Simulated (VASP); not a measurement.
# Tc3Pd (Pm-3m) in VASP: single point with LDA

Aim: the single point of Tc3Pd with LDA.

Program: VASP 6.6.1. These are calculated values, not measurements. Logs are shortened: lines on timing, memory, paths and dates and some standing lists are left out, and cuts for length are marked.

## Step 1: The cell of the first run

Symmetry: Pm-3m, No. 221, cubic system. The conventional cell has a = 3.805 Å, b = 3.805 Å, c = 3.805 Å, α = 90.00°, β = 90.00°, γ = 90.00°. Tc (site symmetry 4/mmm) has 8 Tc at 2.69 Å and 4 Pd at 2.69 Å within 3.5 Å. Pd (site symmetry m-3m) has 12 Tc at 2.69 Å within 3.5 Å.

## Step 2: Single point, LDA

INCAR reads:

```
SYSTEM = Tc3Pd
PREC = Accurate ; ENCUT = 500
EDIFF = 1E-6 ; ISMEAR = -1
SIGMA = 0.1 ; LREAL = .FALSE.
LASPH = .TRUE. ; NELM = 120
ALGO = Normal ; ISIF = 2
LWAVE = .FALSE. ; LCHARG = .FALSE.
NBANDS = 32 ; GGA_COMPAT = .FALSE.
```

KPOINTS reads:

```
regular mesh
0
G
  5 5 5
  0 0 0
```

POSCAR reads:

```
Tc3Pd
1.0
    3.8054957900      0.0000000000      0.0000000000
    0.0000000000      3.8054957900      0.0000000000
    0.0000000000      0.0000000000      3.8054957900
Tc Pd
3 1
Direct
    0.0000000000      0.0000000000      0.0000000000
    0.0000000000      0.5000000000      0.5000000000
    0.5000000000      0.0000000000      0.5000000000
    0.5000000000      0.5000000000      0.0000000000
```

Potentials or basis: VASP PAW LDA potentials, release 64 (Tc_pv, Pd).

The run is started by

```sh
cat potpaw_LDA.64/Tc_pv/POTCAR potpaw_LDA.64/Pd/POTCAR > POTCAR
mpirun -np 1 vasp_std > vasp.out
```

OUTCAR:

```text
SYSTEM = Tc3Pd
   PREC = Accurate
   ENCUT = 500
   EDIFF = 1E-6
   ISMEAR = -1
   LREAL = .FALSE.
   LASPH = .TRUE.
   NELM = 120
   ISIF = 2

 ion  position               nearest neighbor table
   1  0.000  0.000  0.000-   2 2.69   3 2.69   4 2.69   2 2.69   3 2.69   2 2.69   4 2.69   2 2.69
                             3 2.69   4 2.69   3 2.69   4 2.69
   2  0.000  0.500  0.500-   1 2.69   3 2.69   4 2.69   1 2.69   4 2.69   1 2.69   3 2.69   1 2.69
                             3 2.69   4 2.69   4 2.69   3 2.69
   3  0.500  0.000  0.500-   1 2.69   2 2.69   4 2.69   1 2.69   4 2.69   2 2.69   4 2.69   4 2.69
                             1 2.69   2 2.69   1 2.69   2 2.69
   4  0.500  0.500  0.000-   1 2.69   2 2.69   3 2.69   2 2.69   3 2.69   1 2.69   3 2.69   3 2.69
                             1 2.69   2 2.69   2 2.69   1 2.69

  LATTYP: Found a simple cubic cell.
 ALAT       =     3.8054957900

  Lattice vectors:

 A1 = (   3.8054957900,   0.0000000000,   0.0000000000)
 A2 = (   0.0000000000,   3.8054957900,   0.0000000000)
 A3 = (   0.0000000000,   0.0000000000,   3.8054957900)

Analysis of symmetry for initial positions (statically):
=====================================================================
 Subroutine PRICEL returns:
 Original cell was already a primitive cell.

 Routine SETGRP: Setting up the symmetry group for a
 simple cubic supercell.

 Subroutine GETGRP returns: Found 48 space group operations
 (whereof 16 operations were pure point group operations)
 out of a pool of 48 trial point group operations.

The static configuration has the point symmetry D_4h.
 The point group associated with its full space group is O_h .

Analysis of symmetry for dynamics (positions and initial velocities):
=====================================================================
 Subroutine PRICEL returns:
 Original cell was already a primitive cell.

 Routine SETGRP: Setting up the symmetry group for a
 simple cubic supercell.

 Subroutine GETGRP returns: Found 48 space group operations
 (whereof 16 operations were pure point group operations)
 out of a pool of 48 trial point group operations.

The dynamic configuration has the point symmetry D_4h.
 The point group associated with its full space group is O_h .

 Subroutine INISYM returns: Found 48 space group operations
 (whereof 16 operations are pure point group operations),
 and found     1 'primitive' translations

----------------------------------------------------------------------------------------

                                     Primitive cell

  volume of cell :      55.1104

  direct lattice vectors                    reciprocal lattice vectors
     3.805495790  0.000000000  0.000000000     0.262777850  0.000000000  0.000000000
     0.000000000  3.805495790  0.000000000     0.000000000  0.262777850  0.000000000
     0.000000000  0.000000000  3.805495790     0.000000000  0.000000000  0.262777850

  length of vectors
     3.805495790  3.805495790  3.805495790     0.262777850  0.262777850  0.262777850

  position of ions in fractional coordinates (direct lattice)
     0.000000000  0.000000000  0.000000000
     0.000000000  0.500000000  0.500000000
     0.500000000  0.000000000  0.500000000
     0.500000000  0.500000000  0.000000000

  ion indices of the primitive-cell ions
   primitive index   ion index
                 1           1
                 2           2
                 3           3
                 4           4

----------------------------------------------------------------------------------------

 KPOINTS: regular mesh

Automatic generation of k-mesh.
 Grid dimensions read from file:
 generate k-points for:    5    5    5

 Generating k-lattice:

  Cartesian coordinates                     Fractional coordinates (reciprocal lattice)
     0.052555570  0.000000000  0.000000000     0.200000000  0.000000000  0.000000000
     0.000000000  0.052555570  0.000000000     0.000000000  0.200000000  0.000000000
     0.000000000  0.000000000  0.052555570     0.000000000  0.000000000  0.200000000

  Length of vectors
     0.052555570  0.052555570  0.052555570

  Shift w.r.t. Gamma in fractional coordinates (k-lattice)
     0.000000000  0.000000000  0.000000000

 Subroutine IBZKPT returns following result:
 ===========================================

 Found     10 irreducible k-points:

 Following reciprocal coordinates:
            Coordinates               Weight
  0.000000  0.000000  0.000000      1.000000
  0.200000  0.000000  0.000000      6.000000
  0.400000  0.000000  0.000000      6.000000
  0.200000  0.200000  0.000000     12.000000
  0.400000  0.200000  0.000000     24.000000
  0.400000  0.400000  0.000000     12.000000
  0.200000  0.200000  0.200000      8.000000
  0.400000  0.200000  0.200000     24.000000
  0.400000  0.400000  0.200000     24.000000
  0.400000  0.400000  0.400000      8.000000
   k-points           NKPTS =     10   k-points in BZ     NKDIM =     10   number of bands    NBANDS=     32
   number of dos      NEDOS =    301   number of ions     NIONS =      4
   total plane-waves  NPLWV =  21952
   dimension x,y,z NGX =    28 NGY =   28 NGZ =   28
   dimension x,y,z NGXF=    56 NGYF=   56 NGZF=   56
   ions per type =               3   1
   NGX,Y,Z   is equivalent  to a cutoff of  12.23, 12.23, 12.23 a.u.
   NGXF,Y,Z  is equivalent  to a cutoff of  24.46, 24.46, 24.46 a.u.
 SYSTEM =  Tc3Pd
   PREC   = accura    normal or accurate (medium, high low for compatibility)
   ISTART =      0    job   : 0-new  1-cont  2-samecut
   ICHARG =      2    charge: 1-file 2-atom 10-const
   ISPIN  =      1    spin polarized calculation?
   LNONCOLLINEAR =      F non collinear calculations
   LSORBIT =      F    spin-orbit coupling
   LASPH  =      T    aspherical Exc in radial PAW
   ENCUT  =  500.0 eV  36.75 Ry    6.06 a.u.   6.94  6.94  6.94*2*pi/ulx,y,z
   NELM   =    120;   NELMIN=  2; NELMDL= -5     # of ELM steps
   EDIFF  = 0.1E-05   stopping-criterion for ELM
   LREAL  =      F    real-space projection
   EDIFFG = 0.1E-04   stopping-criterion for IOM
   NSW    =      0    number of steps for IOM
   IBRION =     -1    ionic relax: 0-MD 1-quasi-New 2-CG
   NFREE  =      0    steps in history (QN), initial steepest desc. (CG)
   ISIF   =      2    stress and relaxation
   ISYM   =      2    0-nonsym 1-usesym 2-fastsym
   POTIM  = 0.5000    time-step for ionic-motion
   TEBEG  =    0.0;   TEEND  =   0.0 temperature during run
   PSTRESS=    0.0 pullay stress
   NELECT =      49.0000    total number of electrons
   NUPDOWN=      -1.0000    fix difference up-down
   EMIN   =  10.00;   EMAX   =-10.00  energy-range for DOS
   EFERMI =   0.00;   METHOD = LEGACY
   ISMEAR =    -1;   SIGMA  =   0.10  broadening in eV -4-tet -1-fermi 0-gaus
   EFERMI_NEDOS =   21; number of points for ismear=-14 and -15
   IALGO  =     38    algorithm
   IMIX   =      4    mixing-type and parameters
     AMIX     =   0.40;   BMIX     =  1.00
     AMIX_MAG =   1.60;   BMIX_MAG =  1.00
  volume/ion in A,a.u.               =      13.78        92.98
  Fermi-wavevector in a.u.,A,eV,Ry     =   1.574209  2.974823 33.717042  2.478133
  Thomas-Fermi vector in A             =   2.675377
   LORBIT       =      0    0 simple, 1 ext, 2 COOP (PROOUT), +10 PAW based schemes
   GGA     = CA    functional components
   LHFCALC =     F    Hartree Fock is set to
   AEXX    =    0.0000 exact exchange contribution
   IVDW    =     0    specifies the selected vdW correction
   LEPSILON=     F    determine dielectric tensor
   LRPA    =     F    only Hartree local field effects (RPA)
 non-spin polarized calculation
  energy-cutoff  :      500.00
  volume of cell :       55.11
 maximum number of plane-waves:      1412
 NGX is ok and might be reduce to    28

 number of electron      49.0000007 magnetization

 Free energy of the ion-electron system (eV)
  ---------------------------------------------------
  ext. energy  EPLUGINS =         0.00000000
  ---------------------------------------------------
  free energy    TOTEN  =       -41.53346009 eV

  energy without entropy =      -41.39217732  energy(sigma->0) =      -41.46281870

 E-fermi :  13.0319     XC(G=0): -14.1895

 val. band max:       13.0235348897   @ k =   0.4000   0.0000   0.0000
 cond. band min:      13.1924174351   @ k =   0.4000   0.2000   0.0000
 fundamental gap:      0.1688825455
 Fermi energy:        13.0318909076

 k-point     1 :       0.0000    0.0000    0.0000
  band No.  band energies     occupation
      1     -26.3603      2.00000
      2     -26.3603      2.00000
      3     -26.3603      2.00000
      4     -25.7547      2.00000
      5     -25.7547      2.00000
      6     -25.7547      2.00000
[... 24 lines left out ...]
     31      16.5901      0.00000
     32      16.5901      0.00000

 k-point     2 :       0.2000    0.0000    0.0000
  band No.  band energies     occupation
      1     -26.3110      2.00000
      2     -26.3110      2.00000
      3     -26.2803      2.00000
      4     -25.7742      2.00000
      5     -25.7742      2.00000
      6     -25.7629      2.00000
[... 24 lines left out ...]
     31      16.5922      0.00000
     32      19.2348      0.00000

 k-point     3 :       0.4000    0.0000    0.0000
  band No.  band energies     occupation
      1     -26.2086      2.00000
      2     -26.2086      2.00000
      3     -26.0631      2.00000
      4     -25.8290      2.00000
      5     -25.8290      2.00000
      6     -25.7757      2.00000
[... 24 lines left out ...]
     31      16.5956      0.00000
     32      22.1575      0.00000

 k-point     4 :       0.2000    0.2000    0.0000
  band No.  band energies     occupation
      1     -26.3445      2.00000
      2     -26.2593      2.00000
      3     -26.1460      2.00000
      4     -25.8803      2.00000
      5     -25.7872      2.00000
      6     -25.6914      2.00000
[... 164 lines left out ...]
     31      15.7372      0.00000
     32      20.1823      0.00000

 k-point     9 :       0.4000    0.4000    0.2000
  band No.  band energies     occupation
      1     -26.4617      2.00000
      2     -26.2386      2.00000
      3     -26.0914      2.00000
      4     -26.0752      2.00000
      5     -25.7432      2.00000
      6     -25.6364      2.00000
[... 24 lines left out ...]
     31      16.6478      0.00000
     32      17.8670      0.00000

 k-point    10 :       0.4000    0.4000    0.4000
  band No.  band energies     occupation
      1     -26.6219      2.00000
      2     -26.2396      2.00000
      3     -26.2308      2.00000
      4     -26.2308      2.00000
      5     -25.5112      2.00000
      6     -25.5112      2.00000
[... 24 lines left out ...]
     31      16.3234      0.00000
     32      16.8400      0.00000

------------------------ aborting loop because EDIFF is reached ----------------------------------------

  FORCE on cell =-STRESS in cart. coord.  units (eV):
  Direction    XX          YY          ZZ          XY          YZ          ZX
  --------------------------------------------------------------------------------------
  -------------------------------------------------------------------------------------
  Total       -0.0016444     -0.0016444     -0.0016444      0.0000000      0.0000000     -0.0000000
  in kB       -0.0478065     -0.0478065     -0.0478065      0.0000000      0.0000000     -0.0000000
  external PRESSURE =      -0.0478065 kB  Pullay stress =       0.0000000 kB

 VOLUME and BASIS-vectors are now :
 -----------------------------------------------------------------------------
  energy-cutoff  :      500.00
  volume of cell :       55.11
      direct lattice vectors                 reciprocal lattice vectors
     3.805495790  0.000000000  0.000000000     0.262777850  0.000000000  0.000000000
     0.000000000  3.805495790  0.000000000     0.000000000  0.262777850  0.000000000
     0.000000000  0.000000000  3.805495790     0.000000000  0.000000000  0.262777850

 POSITION                                       TOTAL-FORCE (eV/Angst)
 -----------------------------------------------------------------------------------
      0.00000      0.00000      0.00000         0.000000      0.000000      0.000000
      0.00000      1.90275      1.90275         0.000000      0.000000      0.000000
      1.90275      0.00000      1.90275         0.000000      0.000000      0.000000
      1.90275      1.90275      0.00000         0.000000      0.000000      0.000000
 -----------------------------------------------------------------------------------
    total drift:                                0.000000      0.000000      0.000000

  FREE ENERGIE OF THE ION-ELECTRON SYSTEM (eV)
  ---------------------------------------------------
  free  energy   TOTEN  =       -41.5334600890 eV

  energy  without entropy=      -41.3921773172  energy(sigma->0) =      -41.46281870
```

It took 14 s on 1 thread of Intel Xeon 8481C, shared host; peak memory 0.14 GiB.

Results:

```yaml
Free_energy: -41.5335 eV
Pressure: 0.0 GPa
Band_gap_on_the_k_mesh: zero (an odd number of electrons rules out a gap without spin polarisation)
```

The gap in the log of VASP goes by the Fermi energy; the results here count the filled bands.